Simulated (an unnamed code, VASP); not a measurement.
## Two plane-wave programs on KZnCl3

POSCAR

```
KZnCl3
1.0
    4.9486342271      0.0000000000      0.0000000000
    0.0000000000      4.9486342271      0.0000000000
    0.0000000000      0.0000000000      4.9486342271
K Zn Cl
1 1 3
Direct
    0.0000000000      0.0000000000      0.0000000000
    0.5000000000      0.5000000000      0.5000000000
    0.5000000000      0.5000000000      0.0000000000
    0.5000000000      0.0000000000      0.5000000000
    0.0000000000      0.5000000000      0.5000000000
```

Contents of INCAR.step1:

```
SYSTEM = KZnCl3
ALGO = Normal
EDIFF = 1E-5
ENCUT = 550
GGA = PE
GGA_COMPAT = .FALSE.
ISMEAR = 0
LASPH = .TRUE.
LCHARG = .FALSE.
LREAL = .FALSE.
LWAVE = .TRUE.
NBANDS = 29
NELM = 120
PREC = Accurate
SIGMA = 0.01
```

File INCAR.step2:

```
SYSTEM = KZnCl3
ALGO = Normal
EDIFF = 1E-6
ENCUT = 550
GGA_COMPAT = .FALSE.
ISIF = 2
ISMEAR = 0
ISTART = 1
LASPH = .TRUE.
LCHARG = .FALSE.
LMIXTAU = .TRUE.
LREAL = .FALSE.
LWAVE = .FALSE.
METAGGA = R2SCAN
NBANDS = 29
NELM = 120
PREC = Accurate
SIGMA = 0.01
```

The input KPOINTS:

```
k-points
0
G
  4 4 4
  0 0 0
```

Input for the unnamed code:

```yaml
crystal:
  lattice:
    - [4.9486342271, 0.0, 0.0]
    - [0.0, 4.9486342271, 0.0]
    - [0.0, 0.0, 4.9486342271]
  atoms:
    - { symbol: K, position: [0.0, 0.0, 0.0] }
    - { symbol: Zn, position: [0.5, 0.5, 0.5] }
    - { symbol: Cl, position: [0.5, 0.5, 0.0] }
    - { symbol: Cl, position: [0.5, 0.0, 0.5] }
    - { symbol: Cl, position: [0.0, 0.5, 0.5] }
kpoints:
  mp_grid: { grid: [4, 4, 4] }
hamiltonian:
  xc: r2scan
scf:
  occupations: { method: fixed }
  n_extra_bands: 5
output:
  forces: true
  stress: true
  eigenvalues: true
```

Alike in both runs: task single point; functional r2SCAN; k mesh 4 × 4 × 4; no spin polarisation.

```csv
,VASP,unnamed code
version,VASP 6.6.1,unnamed code
potentials or method,"VASP PAW PBE potentials, release 64 (K_sv, Zn, Cl)","plane waves, PAW"
plane-wave cutoff (eV),550,500
occupations,"gaussian, width 0.01 eV",fixed
valence electrons in the cell,42,42
```

VASP gave:

```
gap on the k mesh at the Fermi level (eV) : 2.17
pressure (GPa)                            : -1.1
```

Estimate the unnamed code's values.

gap on the k mesh at the Fermi level (eV): 2.16; pressure (GPa): -1.1.

VASP's potentials were made for PBE, not for r2SCAN.

Time and hardware:

|  | unnamed code | VASP |
| --- | --- | --- |
| wall time | 4 s | not given |
| run on | 2 threads | 1 core |
| processor | Arm Neoverse V1 | AMD EPYC (Zen 3) |
| launch command | `dft run input.yaml --threads 2 --pin off --max-ram 3686MiB --backend cpu --events-out ev --progress --plain --runs-dir out` | `mpirun -np 1 vasp_std > vasp.out` |

Each run was timed once on a host shared with other jobs, which can slow it. A time includes anything else that the run computed. The unnamed code was a development build.
